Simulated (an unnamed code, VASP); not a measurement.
# BP in VASP and in the unnamed code

File POSCAR:

```
BP
1.0
    0.0000000000      2.2229493555      2.2868380549
    2.2229493555      0.0000000000      2.2868380549
    2.2229493555      2.2229493555      0.0000000000
B P
1 1
Direct
    0.0000000000      0.0000000000      0.0000000000
    0.2500000000      0.2500000000      0.2500000000
```

INCAR.step1

```
SYSTEM = BP
PREC = Accurate
ENCUT = 520
EDIFF = 1E-5
ISMEAR = 0
SIGMA = 0.01
LREAL = .False.
LASPH = .True.
NELM = 80
ALGO = Normal
ISIF = 2
LWAVE = .True.
LCHARG = .False.
NBANDS = 11
GGA = PE
```

INCAR.step2

```
SYSTEM = BP
PREC = Accurate
ENCUT = 520
EDIFF = 1E-6
ISMEAR = 0
SIGMA = 0.01
LREAL = .False.
LASPH = .True.
NELM = 80
ALGO = Normal
ISIF = 2
LWAVE = .False.
LCHARG = .False.
GGA = PE
LHFCALC = .True.
HFSCREEN = 0.2079
PRECFOCK = Normal
NBANDS = 11
ISTART = 1
```

File KPOINTS:

```
regular mesh
0
Gamma
  6 6 6
  0 0 0
```

Input for the unnamed code:

```yaml
crystal:
  lattice:
    - [0.0, 2.2229493555, 2.2868380549]
    - [2.2229493555, 0.0, 2.2868380549]
    - [2.2229493555, 2.2229493555, 0.0]
  atoms:
    - { symbol: B, position: [0.0, 0.0, 0.0] }
    - { symbol: P, position: [0.25, 0.25, 0.25] }
kpoints:
  mp_grid: { grid: [6, 6, 6] }
  band_path:
    path:
      - [0.0, 0.0, 0.0]
      - [-0.5, -0.5, 0.0]
      - [-0.375, -0.375, 0.25]
      - [-0.375, 0.0, 0.375]
      - [0.0, 0.0, 0.5]
      - [-0.5, -0.25, 0.25]
      - [0.0, 0.416667, 0.416667]
    npoints: 1
hamiltonian:
  xc: hse06
scf:
  occupations: { method: fixed }
  n_extra_bands: 4
output:
  forces: true
  stress: true
  eigenvalues: true
  write_density: true
  write_potential: true
  elf: true
  volumetric_format: npy
```

Change from the starting cell: epitaxial_xy strain -2.0%.

Alike in both runs: task single point; functional HSE06; k mesh 6 × 6 × 6; no spin polarisation.

```csv
,VASP,unnamed code
version,VASP 6.6.1,unnamed code
potentials or method,"VASP PAW PBE potentials, release 64 (B, P)","plane waves, PAW"
plane-wave cutoff (eV),520,420
occupations,"gaussian, width 0.01 eV",fixed
valence electrons in the cell,8,8
```

The unnamed code gave:

| Item | Value |
| --- | --- |
| gap on the k mesh at the Fermi level (eV) | 1.79 |
| pressure (GPa) | 4.5 |
| traceless stress, the component that is largest in VASP (GPa) | -5.73 |

Which values does VASP return?

gap on the k mesh at the Fermi level (eV): 1.79; pressure (GPa): 3.8; traceless stress, the component that is largest in VASP (GPa): -5.75.

The unnamed code's warnings: stress exchange threshold loose, stress scf threshold loose.

Run times:

|  | VASP | unnamed code |
| --- | --- | --- |
| wall time | not given | 26 s |
| run on | 1 core | 2 threads |
| processor | Intel Xeon Platinum 8259CL (Skylake/Cascade Lake) | AMD EPYC 7R13 (Zen 3) |
| GPUs | none | 1 NVIDIA H100 GPU |
| launch command | `mpirun -np 1 vasp_std > vasp.out` | not recorded |

Each time is that of a single run on a shared host, so it is rough. A run may also have computed things that aren't shown. The unnamed code was a development build.
